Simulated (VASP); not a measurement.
# LiCl (F-43m) in VASP: dielectric tensor with PBE

Aim: the dielectric tensor of LiCl with PBE.

All numbers are computed with VASP 6.6.1; they aren't measurements. Logs are shortened: lines on timing, memory, paths and dates and some standing lists are left out, and cuts for length are marked.

## 1. The cell of the first run

Symmetry: F-43m, No. 216, cubic system. The conventional cell has a = 5.466 Å, b = 5.466 Å, c = 5.466 Å, α = 90.00°, β = 90.00°, γ = 90.00°. Within 3.1 Å of Li (site symmetry -43m) lie 4 Cl at 2.37 Å. Cl (site symmetry -43m) has 4 Li at 2.37 Å within 3.1 Å.

## 2. Dielectric tensor, PBE

Input file INCAR:

```
ALGO     = Normal         # electronic algorithm
EDIFF    = 1E-8           # SCF threshold, eV
ENCUT    = 520            # plane-wave cutoff, eV
GGA      = PE             # functional
ISIF     = 2              # what is computed and relaxed
ISMEAR   = 0              # smearing method
LASPH    = True           # aspherical terms in the spheres
LCHARG   = False          # write CHGCAR
LEPSILON = True           # dielectric tensor by DFPT
LREAL    = False          # projectors in reciprocal space
LWAVE    = False          # write WAVECAR
NELM     = 100            # most SCF steps
PREC     = Accurate       # precision mode
SIGMA    = 0.01           # smearing width, eV
```

Input file KPOINTS:

```
k-points
0
Gamma
  6 6 6
```

Input file POSCAR:

```
LiCl
1.0
    0.0000000000      2.7330437090      2.7330437090
    2.7330437090      0.0000000000      2.7330437090
    2.7330437090      2.7330437090      0.0000000000
Li Cl
1 1
Direct
    0.0000000000      0.0000000000      0.0000000000
    0.2500000000      0.2500000000      0.2500000000
```

Potentials or basis: VASP PAW PBE potentials, release 64 (Li_sv, Cl).

Started as:

```console
$ cat potpaw_PBE.64/Li_sv/POTCAR potpaw_PBE.64/Cl/POTCAR > POTCAR
$ mpirun -np 1 vasp_std > vasp.out
```

OUTCAR:

```text
EDIFF = 1E-8
   ENCUT = 520
   GGA = PE
   ISIF = 2
   ISMEAR = 0
   LASPH = True
   LEPSILON = True
   LREAL = False
   NELM = 100
   PREC = Accurate

 ion  position               nearest neighbor table
   1  0.000  0.000  0.000-   2 2.37   2 2.37   2 2.37   2 2.37
   2  0.250  0.250  0.250-   1 2.37   1 2.37   1 2.37   1 2.37

  LATTYP: Found a face centered cubic cell.
 ALAT       =     5.4660874180

  Lattice vectors:

 A1 = (   0.0000000000,   2.7330437090,   2.7330437090)
 A2 = (   2.7330437090,   0.0000000000,   2.7330437090)
 A3 = (   2.7330437090,   2.7330437090,   0.0000000000)

Analysis of symmetry for initial positions (statically):
=====================================================================
 Subroutine PRICEL returns:
 Original cell was already a primitive cell.

 Routine SETGRP: Setting up the symmetry group for a
 face centered cubic supercell.

 Subroutine GETGRP returns: Found 24 space group operations
 (whereof 24 operations were pure point group operations)
 out of a pool of 48 trial point group operations.

The static configuration has the point symmetry T_d .

Analysis of symmetry for dynamics (positions and initial velocities):
=====================================================================
 Subroutine PRICEL returns:
 Original cell was already a primitive cell.

 Routine SETGRP: Setting up the symmetry group for a
 face centered cubic supercell.

 Subroutine GETGRP returns: Found 24 space group operations
 (whereof 24 operations were pure point group operations)
 out of a pool of 48 trial point group operations.

The dynamic configuration has the point symmetry T_d .

 Subroutine INISYM returns: Found 24 space group operations
 (whereof 24 operations are pure point group operations),
 and found     1 'primitive' translations

----------------------------------------------------------------------------------------

                                     Primitive cell

  volume of cell :      40.8291

  direct lattice vectors                    reciprocal lattice vectors
     0.000000000  2.733043709  2.733043709    -0.182946214  0.182946214  0.182946214
     2.733043709  0.000000000  2.733043709     0.182946214 -0.182946214  0.182946214
     2.733043709  2.733043709  0.000000000     0.182946214  0.182946214 -0.182946214

  length of vectors
     3.865107480  3.865107480  3.865107480     0.316872138  0.316872138  0.316872138

  position of ions in fractional coordinates (direct lattice)
     0.000000000  0.000000000  0.000000000
     0.250000000  0.250000000  0.250000000

  ion indices of the primitive-cell ions
   primitive index   ion index
                 1           1
                 2           2

----------------------------------------------------------------------------------------

 KPOINTS: k-points

Automatic generation of k-mesh.
 Grid dimensions read from file:
 generate k-points for:    6    6    6

 Generating k-lattice:

  Cartesian coordinates                     Fractional coordinates (reciprocal lattice)
    -0.030491036  0.030491036  0.030491036     0.166666667  0.000000000  0.000000000
     0.030491036 -0.030491036  0.030491036     0.000000000  0.166666667  0.000000000
     0.030491036  0.030491036 -0.030491036     0.000000000  0.000000000  0.166666667

  Length of vectors
     0.052812023  0.052812023  0.052812023

  Shift w.r.t. Gamma in fractional coordinates (k-lattice)
     0.000000000  0.000000000  0.000000000

 Subroutine IBZKPT returns following result:
 ===========================================

 Found     16 irreducible k-points:

 Following reciprocal coordinates:
            Coordinates               Weight
  0.000000  0.000000  0.000000      1.000000
[... 62 lines left out ...]
   LEPSILON=     T    determine dielectric tensor
   LRPA    =     F    only Hartree local field effects (RPA)
 non-spin polarized calculation
 Gauss-broadening in eV      SIGMA  =   0.01
  energy-cutoff  :      520.00
  volume of cell :       40.83
 maximum number of plane-waves:      1113
 NGX is ok and might be reduce to    30

--------------------------------------- Ionic step        1  -------------------------------------------

 number of electron      10.0000001 magnetization

 E-fermi :  -0.9600     XC(G=0):  -7.7281

 val. band max:       -1.1402771423   @ k =   0.0000   0.0000   0.0000
 cond. band min:       4.9150067221   @ k =   0.0000   0.0000   0.0000
 fundamental gap:      6.0552838644
 Fermi energy:        -0.9599971694

 k-point     1 :       0.0000    0.0000    0.0000
  band No.  band energies     occupation
      1     -43.9806      2.00000
      2     -13.8746      2.00000
      3      -1.1403      2.00000
      4      -1.1403      2.00000
      5      -1.1403      2.00000
      6       4.9150      0.00000
      7       9.0388      0.00000
      8       9.0388      0.00000
      9       9.0388      0.00000
[... 169 lines left out ...]
 k-point    16 :      -0.3333    0.5000    0.1667
  band No.  band energies     occupation
      1     -43.9787      2.00000
      2     -13.4841      2.00000
      3      -2.6406      2.00000
      4      -2.1711      2.00000
      5      -2.0919      2.00000
      6       6.4836      0.00000
      7       9.2148      0.00000
      8      10.5160      0.00000
      9      11.3092      0.00000

  FORCE on cell =-STRESS in cart. coord.  units (eV):
  Direction    XX          YY          ZZ          XY          YZ          ZX
  --------------------------------------------------------------------------------------
  -------------------------------------------------------------------------------------
  Total        0.1561752      0.1561752      0.1561752      0.0000000      0.0000000      0.0000000
  in kB        6.1284829      6.1284829      6.1284829      0.0000000      0.0000000      0.0000000
  external PRESSURE =       6.1284829 kB  Pullay stress =       0.0000000 kB

 VOLUME and BASIS-vectors are now :
 -----------------------------------------------------------------------------
  energy-cutoff  :      520.00
  volume of cell :       40.83
      direct lattice vectors                 reciprocal lattice vectors
     0.000000000  2.733043709  2.733043709    -0.182946214  0.182946214  0.182946214
     2.733043709  0.000000000  2.733043709     0.182946214 -0.182946214  0.182946214
     2.733043709  2.733043709  0.000000000     0.182946214  0.182946214 -0.182946214

 POSITION                                       TOTAL-FORCE (eV/Angst)
 -----------------------------------------------------------------------------------
      0.00000      0.00000      0.00000        -0.000000     -0.000000     -0.000000
      1.36652      1.36652      1.36652         0.000000      0.000000      0.000000
 -----------------------------------------------------------------------------------
    total drift:                                0.000000      0.000000      0.000000

  FREE ENERGIE OF THE ION-ELECTRON SYSTEM (eV)
  ---------------------------------------------------
  free  energy   TOTEN  =        -7.4251392722 eV

  energy  without entropy=       -7.4251392722  energy(sigma->0) =       -7.42513927

 HEAD OF MICROSCOPIC STATIC DIELECTRIC TENSOR (INDEPENDENT PARTICLE, excluding Hartree and local field effects)
 ------------------------------------------------------
           2.748848    -0.000000     0.000000
          -0.000000     2.748848    -0.000000
           0.000000     0.000000     2.748848
 ------------------------------------------------------

 Free energy of the ion-electron system (eV)
  ---------------------------------------------------
  ---------------------------------------------------
  free energy    TOTEN  =        -0.19184114 eV

  energy without entropy =       -0.19184114

------------------------ aborting loop because EDIFF is reached ----------------------------------------

--------------------------------------- Ionic step        2  -------------------------------------------

------------------------ aborting loop because EDIFF is reached ----------------------------------------

--------------------------------------- Ionic step        3  -------------------------------------------

 Free energy of the ion-electron system (eV)
  ---------------------------------------------------
  ---------------------------------------------------
  free energy    TOTEN  =        -0.19184113 eV

  energy without entropy =       -0.19184113

------------------------ aborting loop because EDIFF is reached ----------------------------------------

 PIEZOELECTRIC TENSOR FIELD DIRECTION 3  (e Angst)
 -----------------------------------------------------------------------------
    -0.00023 -0.52226  0.00000           ( -0.00000  0.00215  0.00000)
    -0.52226 -0.00023  0.00000           (  0.00215 -0.00000  0.00000)
     0.00000  0.00000 -0.00009           (  0.00000  0.00000 -0.00000)

 PIEZOELECTRIC TENSOR FIELD DIRECTION 3  (C/m^2)
 -----------------------------------------------------------------------------
    -0.00009 -0.20494  0.00000
    -0.20494 -0.00009  0.00000
     0.00000  0.00000 -0.00004

 MACROSCOPIC STATIC DIELECTRIC TENSOR (including local field effects in DFT)
 ------------------------------------------------------
           2.482519    -0.000000     0.000000
           0.000000     2.482519    -0.000000
           0.000000     0.000000     2.482519
 ------------------------------------------------------

 PIEZOELECTRIC TENSOR (including local field effects)  for field in x, y, z        (e  Angst)
          XX          YY          ZZ          XY          YZ          ZX
  --------------------------------------------------------------------------------
  x    -0.00000     0.00000     0.00000     0.00000    -0.52183    -0.00000
  y    -0.00000    -0.00000    -0.00000     0.00000    -0.00000    -0.52183
  z     0.00000     0.00000     0.00000    -0.52183     0.00000     0.00000

 PIEZOELECTRIC TENSOR (including local field effects)  for field in x, y, z        (C/m^2)
          XX          YY          ZZ          XY          YZ          ZX
  --------------------------------------------------------------------------------
  x    -0.00000     0.00000     0.00000     0.00000    -0.20477    -0.00000
  y    -0.00000    -0.00000    -0.00000     0.00000    -0.00000    -0.20477
  z     0.00000     0.00000     0.00000    -0.20477     0.00000     0.00000

 BORN EFFECTIVE CHARGES (including local field effects) (in |e|, cummulative output)
 ---------------------------------------------------------------------------------
 ion    1
    1     1.01951     0.00000     0.00000
    2     0.00000     1.01951     0.00000
    3     0.00000     0.00000     1.01951
 ion    2
    1    -1.01951     0.00000     0.00000
    2    -0.00000    -1.01951    -0.00000
    3    -0.00000    -0.00000    -1.01951
```

It took 4.1 min on 1 thread of Oxide Virtual Turin-like, shared host; peak memory 0.16 GiB.

Results:

```
Band gap on the k mesh                  : 6.06 eV
Electronic dielectric tensor (diagonal) : 2.48
Born charges (mean of the diagonal)     : Li +1.02; Cl -1.02 e
```

Electronic dielectric tensor:
```
2.48 0.00 0.00
0.00 2.48 0.00
0.00 0.00 2.48
```

Born effective charge tensors (e):
atom 1, Li
```
1.02 0.00 0.00
0.00 1.02 0.00
0.00 0.00 1.02
```
atom 2, Cl
```
-1.02  0.00  0.00
 0.00 -1.02  0.00
 0.00  0.00 -1.02
```

Caveat: the cutoff is under 1.25 times the usual one of these potentials, so pressure, stress and relaxed cells hold a basis-set (Pulay) error; the structure was generated, so it needn't be the stable form of LiCl.
